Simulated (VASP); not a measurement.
# ZrSi2: single point with PBE

The system is ZrSi2.

```
Zr Si
1.0
     3.76087    0.00000    0.00000
     1.88044   -7.38526    0.00000
     0.00000    0.00000   -3.71032
Zr Si
2 4
Direct
  0.10600 0.78800 0.75000
  0.89400 0.21200 0.25000
  0.75000 0.50000 0.75000
  0.25000 0.50000 0.25000
  0.35500 0.29000 0.75000
  0.64500 0.71000 0.25000
```

- Program: VASP 6.6.1
- Task: single point
- Functional: PBE
- Potentials or basis: VASP PAW PBE potentials, release 64 (Zr_sv, Si)
- Cutoff: 500 eV
- k mesh: 5 × 5 × 5
- Occupations: methfessel-paxton, width 0.1483 eV
- Spin: no spin polarisation

The pressure is 7.3 GPa, the largest force is 2.421 eV/Å and the band gap on the k mesh is zero (bands 20 and 21 overlap by 1.09 eV).

Forces in eV/Å, atoms in the order of the input:
```
Zr   0.000 -0.235  0.000
Zr   0.000  0.235  0.000
Si   0.000  0.052  0.000
Si   0.000 -0.052  0.000
Si   0.000  2.421  0.000
Si   0.000 -2.421  0.000
```

Stress tensor (GPa, compression positive):
```
9.99 0.00 0.00
0.00 2.04 0.00
0.00 0.00 9.77
```

Levels at points of the mesh, in eV from the Fermi level:
| k point | band 17 | band 18 | band 19 | band 20 | band 21 | band 22 | band 23 | band 24 |
| --- | --- | --- | --- | --- | --- | --- | --- | --- |
| (0.00, 0.00, 0.00) | -1.72 | -1.46 | -1.30 | -1.02 | 0.82 | 1.00 | 1.06 | 1.32 |

It took 95 s on 1 thread of Intel(R) Xeon(R) Processor (Emerald Rapids), with other jobs on the host, peak memory 0.23 GiB.

Caveat: the stress differs along the axes, from 2 to 10 GPa; forces of over 1 eV/Å act on the atoms, so gaps and moduli don't describe the material at rest.
